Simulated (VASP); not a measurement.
# Co (P6_3/mmc) in VASP: notebook, part 2 of 2

VASP 6.6.1.

**3. Single point, LDA, collinear spin, ferromagnetic start**

This run uses another cell than the first one, of 10.64 Å³/atom.

Input file POSCAR:

```
Co
1.0
    2.4719999032      0.0000000000      0.0000000000
   -1.2359999516      2.1408147143      0.0000000000
    0.0000000000      0.0000000000      4.0211440800
Co
2
Direct
    0.3333333333      0.6666666667      0.2500000000
    0.6666666667      0.3333333333      0.7500000000
```

Input file INCAR.step1:

```
PREC     = Accurate       # precision mode
ENCUT    = 520            # plane-wave cutoff, eV
EDIFF    = 1E-6           # SCF threshold, eV
ISMEAR   = -1             # smearing method
SIGMA    = 0.03           # smearing width, eV
LREAL    = F              # projectors in reciprocal space
LASPH    = T              # aspherical terms in the spheres
NELM     = 150            # most SCF steps
ALGO     = Normal         # electronic algorithm
ISIF     = 2              # what is computed and relaxed
LWAVE    = F              # write WAVECAR
LCHARG   = T              # write CHGCAR
ISPIN    = 2              # spin polarisation
MAGMOM   = 2 2            # initial moments
LMAXMIX  = 4              # l up to which the mixer works
NBANDS   = 20             # bands
```

Input file KPOINTS.step1:

```
regular mesh
0
Gamma
  17 17 9
```

Input file INCAR.step2:

```
PREC     = Accurate       # precision mode
ENCUT    = 520            # plane-wave cutoff, eV
EDIFF    = 1E-6           # SCF threshold, eV
ISMEAR   = -5             # smearing method
SIGMA    = 0.03           # smearing width, eV
LREAL    = F              # projectors in reciprocal space
LASPH    = T              # aspherical terms in the spheres
NELM     = 150            # most SCF steps
ALGO     = Normal         # electronic algorithm
ISIF     = 2              # what is computed and relaxed
LWAVE    = F              # write WAVECAR
LCHARG   = F              # write CHGCAR
ISPIN    = 2              # spin polarisation
MAGMOM   = 2 2            # initial moments
LORBIT   = 10             # projections on sites
LMAXMIX  = 4              # l up to which the mixer works
NBANDS   = 20             # bands
NEDOS    = 2001           # points of the DOS
ICHARG   = 11             # starting density
```

Input file KPOINTS.step2:

```
regular mesh
0
Gamma
  26 26 14
```

Potentials or basis: VASP PAW LDA potentials, release 64 (Co).

Command:

```sh
cat potpaw_LDA.64/Co/POTCAR > POTCAR
cp INCAR.step1 INCAR
cp KPOINTS.step1 KPOINTS
mpirun -np 1 vasp_std > vasp.out
cp INCAR.step2 INCAR
cp KPOINTS.step2 KPOINTS
mpirun -np 1 vasp_std > vasp.out
```

OUTCAR:

```text
PREC = Accurate
   ENCUT = 520
   EDIFF = 1E-6
   ISMEAR = -5
   LREAL = F
   LASPH = T
   NELM = 150
   ISIF = 2
   ISPIN = 2
   LORBIT = 10
   ICHARG = 11

 ion  position               nearest neighbor table
   1  0.333  0.667  0.250-   2 2.47   2 2.47   2 2.47   2 2.47   2 2.47   2 2.47
   2  0.667  0.333  0.750-   1 2.47   1 2.47   1 2.47   1 2.47   1 2.47   1 2.47

  LATTYP: Found a hexagonal cell.
 ALAT       =     2.4719999032
 C/A-ratio  =     1.6266764715

  Lattice vectors:

 A1 = (   2.4719999032,   0.0000000000,   0.0000000000)
 A2 = (  -1.2359999516,   2.1408147143,   0.0000000000)
 A3 = (   0.0000000000,   0.0000000000,   4.0211440800)

Analysis of symmetry for initial positions (statically):
=====================================================================
 Subroutine PRICEL returns:
 Original cell was already a primitive cell.

 Routine SETGRP: Setting up the symmetry group for a
 hexagonal supercell.

 Subroutine GETGRP returns: Found 24 space group operations
 (whereof 12 operations were pure point group operations)
 out of a pool of 24 trial point group operations.

The static configuration has the point symmetry D_3d.
 The point group associated with its full space group is D_6h.

Analysis of symmetry for dynamics (positions and initial velocities):
=====================================================================
 Subroutine PRICEL returns:
 Original cell was already a primitive cell.

 Routine SETGRP: Setting up the symmetry group for a
 hexagonal supercell.

 Subroutine GETGRP returns: Found 24 space group operations
 (whereof 12 operations were pure point group operations)
 out of a pool of 24 trial point group operations.

The dynamic configuration has the point symmetry D_3d.
 The point group associated with its full space group is D_6h.

Analysis of structural, dynamic, and magnetic symmetry:
=====================================================================
 Subroutine PRICEL returns:
 Original cell was already a primitive cell.

 Routine SETGRP: Setting up the symmetry group for a
 hexagonal supercell.

 Subroutine GETGRP returns: Found 24 space group operations
 (whereof 12 operations were pure point group operations)
 out of a pool of 24 trial point group operations.

The overall configuration has the point symmetry D_3d.
 The point group associated with its full space group is D_6h.

 Subroutine INISYM returns: Found 24 space group operations
 (whereof 12 operations are pure point group operations),
 and found     1 'primitive' translations

----------------------------------------------------------------------------------------

                                     Primitive cell

  volume of cell :      21.2803

  direct lattice vectors                    reciprocal lattice vectors
     2.471999903  0.000000000  0.000000000     0.404530760  0.233555943  0.000000000
    -1.235999952  2.140814714  0.000000000     0.000000000  0.467111887  0.000000000
     0.000000000  0.000000000  4.021144080     0.000000000  0.000000000  0.248685444

  length of vectors
     2.471999903  2.471999903  4.021144080     0.467111887  0.467111887  0.248685444

[... 72 lines left out ...]
 SYSTEM =  unknown system
   PREC   = accura    normal or accurate (medium, high low for compatibility)
   ISTART =      0    job   : 0-new  1-cont  2-samecut
   ICHARG =     11    charge: 1-file 2-atom 10-const
   ISPIN  =      2    spin polarized calculation?
   LNONCOLLINEAR =      F non collinear calculations
   LSORBIT =      F    spin-orbit coupling
   LASPH  =      T    aspherical Exc in radial PAW
   ENCUT  =  520.0 eV  38.22 Ry    6.18 a.u.   4.60  4.60  7.48*2*pi/ulx,y,z
   NELM   =    150;   NELMIN=  2; NELMDL=  0     # of ELM steps
   EDIFF  = 0.1E-05   stopping-criterion for ELM
   LREAL  =      F    real-space projection
   EDIFFG = 0.1E-04   stopping-criterion for IOM
   NSW    =      0    number of steps for IOM
   IBRION =     -1    ionic relax: 0-MD 1-quasi-New 2-CG
   NFREE  =      0    steps in history (QN), initial steepest desc. (CG)
   ISIF   =      2    stress and relaxation
   ISYM   =      2    0-nonsym 1-usesym 2-fastsym
   POTIM  = 0.5000    time-step for ionic-motion
   TEBEG  =    0.0;   TEEND  =   0.0 temperature during run
   PSTRESS=    0.0 pullay stress
   NELECT =      18.0000    total number of electrons
   NUPDOWN=      -1.0000    fix difference up-down
   EMIN   =  10.00;   EMAX   =-10.00  energy-range for DOS
   EFERMI =   0.00;   METHOD = LEGACY
   ISMEAR =    -5;   SIGMA  =   0.03  broadening in eV -4-tet -1-fermi 0-gaus
   EFERMI_NEDOS =   21; number of points for ismear=-14 and -15
   IALGO  =     38    algorithm
   IMIX   =      4    mixing-type and parameters
     AMIX     =   0.40;   BMIX     =  1.00
     AMIX_MAG =   1.60;   BMIX_MAG =  1.00
  volume/ion in A,a.u.               =      10.64        71.80
  Fermi-wavevector in a.u.,A,eV,Ry     =   1.548246  2.925761 32.614055  2.397065
  Thomas-Fermi vector in A             =   2.653224
   LORBIT       =     10    0 simple, 1 ext, 2 COOP (PROOUT), +10 PAW based schemes
   GGA     = CA    functional components
   LHFCALC =     F    Hartree Fock is set to
   AEXX    =    0.0000 exact exchange contribution
   IVDW    =     0    specifies the selected vdW correction
   LEPSILON=     F    determine dielectric tensor
   LRPA    =     F    only Hartree local field effects (RPA)
 spin polarized calculation
 Fermi weights with tetrahedron method with Bloechl corrections
  energy-cutoff  :      520.00
  volume of cell :       21.28
 maximum number of plane-waves:       587

 number of electron      17.9999990 magnetization       3.0832535

 Free energy of the ion-electron system (eV)
  ---------------------------------------------------
  ext. energy  EPLUGINS =         0.00000000
  ---------------------------------------------------
  free energy    TOTEN  =       -16.18267675 eV

  energy without entropy =      -16.18267675  energy(sigma->0) =      -16.18267675

 E-fermi :  10.1698     XC(G=0): -13.8529

 val. band max:       10.2309735415   @ k =   0.3077   0.0000   0.5000
 cond. band min:      10.0649724997   @ k =   0.1538   0.1538   0.5000
 fundamental gap:     -0.1660010417
 Fermi energy:        10.1697556659

 spin component 1

 k-point     1 :       0.0000    0.0000    0.0000
  band No.  band energies     occupation
      1       1.1657      1.00000
      2       5.0323      1.00000
      3       7.6598      1.00000
      4       7.7214      1.00000
      5       7.7214      1.00000
      6       8.0424      1.00000
[... 541 lines left out ...]
     19      33.2474      0.00000
     20      35.4945      0.00000

 [... further k-points ...]

 spin component 2

 k-point     1 :       0.0000    0.0000    0.0000
  band No.  band energies     occupation
      1       1.3458      1.00000
      2       5.9190      1.00000
      3       9.0736      1.00000
      4       9.1319      1.00000
      5       9.1319      1.00000
      6       9.4962      1.00000
[... 541 lines left out ...]
     19      33.7507      0.00000
     20      35.8767      0.00000

 [... further k-points ...]

------------------------ aborting loop because EDIFF is reached ----------------------------------------

  FORCE on cell =-STRESS in cart. coord.  units (eV):
  Direction    XX          YY          ZZ          XY          YZ          ZX
  --------------------------------------------------------------------------------------
  -------------------------------------------------------------------------------------
  Total       -1.8107196     -1.8107196     -2.1640598     -0.0000000     -0.0000000      0.0000000
  in kB     -136.3278588   -136.3278588   -162.9306032     -0.0000000     -0.0000000      0.0000000
  external PRESSURE =    -145.1954402 kB  Pullay stress =       0.0000000 kB

 VOLUME and BASIS-vectors are now :
 -----------------------------------------------------------------------------
  energy-cutoff  :      520.00
  volume of cell :       21.28
      direct lattice vectors                 reciprocal lattice vectors
     2.471999903  0.000000000  0.000000000     0.404530760  0.233555943  0.000000000
    -1.235999952  2.140814714  0.000000000     0.000000000  0.467111887  0.000000000
     0.000000000  0.000000000  4.021144080     0.000000000  0.000000000  0.248685444

 POSITION                                       TOTAL-FORCE (eV/Angst)
 -----------------------------------------------------------------------------------
     -0.00000      1.42721      1.00529        -0.000000     -0.000000      0.000000
      1.23600      0.71360      3.01586         0.000000      0.000000     -0.000000
 -----------------------------------------------------------------------------------
    total drift:                                0.000000     -0.000000     -0.000000

  FREE ENERGIE OF THE ION-ELECTRON SYSTEM (eV)
  ---------------------------------------------------
  free  energy   TOTEN  =       -16.1826767485 eV

  energy  without entropy=      -16.1826767485  energy(sigma->0) =      -16.18267675

 total charge

# of ion       s       p       d       tot
------------------------------------------
    1        0.496   0.532   7.293   8.321
    2        0.496   0.532   7.293   8.321
--------------------------------------------------
tot          0.992   1.064  14.585  16.641

 magnetization (x)

# of ion       s       p       d       tot
------------------------------------------
    1       -0.013  -0.040   1.590   1.536
    2       -0.013  -0.040   1.590   1.536
--------------------------------------------------
tot         -0.027  -0.080   3.179   3.073
```

Wall time 9.5 min (1 thread of Intel Xeon 8259CL, shared host); peak memory 0.45 GiB.

Results:

```
Net moment                                            : 3.08 μB per cell
Site moments                                          : Co +1.54 μB
Valence electrons inside the program's atomic spheres : Co 8.32
```
